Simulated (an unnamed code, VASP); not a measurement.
One calculation of Al4CoNi3, two programs

The input INCAR:

```
SYSTEM = Al4CoNi3
PREC = Accurate ; ENCUT = 520
EDIFF = 1E-7 ; ISMEAR = 0
SIGMA = 0.1 ; LREAL = .False.
LASPH = .True. ; NELM = 150
ALGO = Normal ; ISIF = 2
LWAVE = .False. ; LCHARG = .True.
ISPIN = 2 ; MAGMOM = 0 0 0 0 0.66 0 0.15 0
LORBIT = 11 ; LMAXMIX = 4
GGA = PE ; LVHAR = .True.
NBANDS = 40 ; KPAR = 4
```

File KPOINTS:

```
regular mesh
0
Gamma
  10 10 8
  0 0 0
```

Contents of POSCAR:

```
Al4CoNi3
1.0
    4.0831345756      0.0000000000      0.0000000000
    0.0000000000      4.0831345756      0.0000000000
    0.0000000000      0.0000000000      5.7670768745
Al Co Ni
4 1 3
Direct
    0.5000000000      0.0000000000      0.7513390904
    0.5000000000      0.0000000000      0.2486609096
    0.0000000000      0.5000000000      0.7513390904
    0.0000000000      0.5000000000      0.2486609096
    0.5000000000      0.5000000000      0.0000000000
    0.0000000000      0.0000000000      0.5000000000
    0.0000000000      0.0000000000      0.0000000000
    0.5000000000      0.5000000000      0.5000000000
```

Input for the unnamed code:

```yaml
crystal:
  lattice:
    - [4.0831345756, 0.0, 0.0]
    - [0.0, 4.0831345756, 0.0]
    - [0.0, 0.0, 5.7670768745]
  atoms:
    - { symbol: Al, position: [0.5, 0.0, 0.7513390904] }
    - { symbol: Al, position: [0.5, 0.0, 0.2486609096] }
    - { symbol: Al, position: [0.0, 0.5, 0.7513390904] }
    - { symbol: Al, position: [0.0, 0.5, 0.2486609096] }
    - { symbol: Co, position: [0.5, 0.5, 0.0], spin: 0.66 }
    - { symbol: Ni, position: [0.0, 0.0, 0.5] }
    - { symbol: Ni, position: [0.0, 0.0, 0.0], spin: 0.15 }
    - { symbol: Ni, position: [0.5, 0.5, 0.5] }
basis:
  ecutwfc: 420
kpoints:
  mp_grid: { grid: [10, 10, 8] }
  band_path:
    path:
      - [[0.0, 0.0, 0.0], [0.0, 0.5, 0.0], [0.5, 0.5, 0.0], [0.0, 0.0, 0.0], [0.0, 0.0, 0.5], [0.0, 0.5, 0.5], [0.5, 0.5, 0.5], [0.0, 0.0, 0.5]]
      - [[0.0, 0.5, 0.0], [0.0, 0.5, 0.5]]
      - [[0.5, 0.5, 0.0], [0.5, 0.5, 0.5]]
    npoints: 14
hamiltonian:
  xc: pbe
scf:
  occupations: { method: gaussian, width: 0.1 }
  n_extra_bands: 20
output:
  forces: true
  stress: true
  eigenvalues: true
  populations: true
  dos: { projected: true, de: 0.02, nscf_kmesh: { grid: [12, 12, 10] } }
  bader: true
  write_density: true
  write_potential: true
  elf: true
  volumetric_format: npy
magnetization:
  spin_polarized: true
checkpoint:
  read: start.run
  write: ck
  compress: false
  write_wavefunctions: false
  write_every: 100000
```

Alike in both runs: task single point; functional PBE; k mesh 10 × 10 × 8; occupations gaussian, width 0.1 eV; collinear spin.

|  | VASP | unnamed code |
| --- | --- | --- |
| version | VASP 6.6.1 | unnamed code |
| potentials or method | VASP PAW PBE potentials, release 64 (Al, Co, Ni) | scalar-relativistic, plane waves, PAW |
| plane-wave cutoff (eV) | 520 | 420 |
| valence electrons in the cell | 51 | 83 |

|  | VASP | unnamed code | unnamed code less VASP |
| --- | --- | --- | --- |
| gap on the k mesh at the Fermi level (eV) | none | none | - |
| pressure (GPa) | 0.0 | 0.0 | +0.04 |
| rms of the force components (eV/Å) | 0.003 | 0.001 | -0.0026 |
| net moment per atom (μB) | 0.10 | 0.10 | +0.007 |
| size of the moment on the site where the two differ most (μB) | 0.56 | 0.60 | +0.037 |

Site moments also hang on the region over which each program counts them. Atom by atom the forces differ by 0.004 eV/Å (rms over components). A gap of «none» marks a metal or a gap that the smearing closes. VASP's potentials hold 51 valence electrons a cell and the unnamed code's 83, so a difference there can come from the potentials and not from the codes. The unnamed code's warnings: stability check not made.

Time and hardware:

|  | unnamed code | VASP |
| --- | --- | --- |
| wall time | 5.6 min | not given |
| run on | 1 thread | 4 cores (one MPI rank each) |
| processor | Arm Neoverse V1 | AMD EPYC 7R13 (Zen 3) |
| launch command | `dft run input.yaml --threads 1 --pin off --max-ram 2560MiB --backend cpu --events-out ev --progress --plain --runs-dir out` | `mpirun -np 4 vasp_std > vasp.out` |

Each run was timed once on a shared host, so it is rough. A run may also have computed things that aren't shown. The unnamed code was a development build.
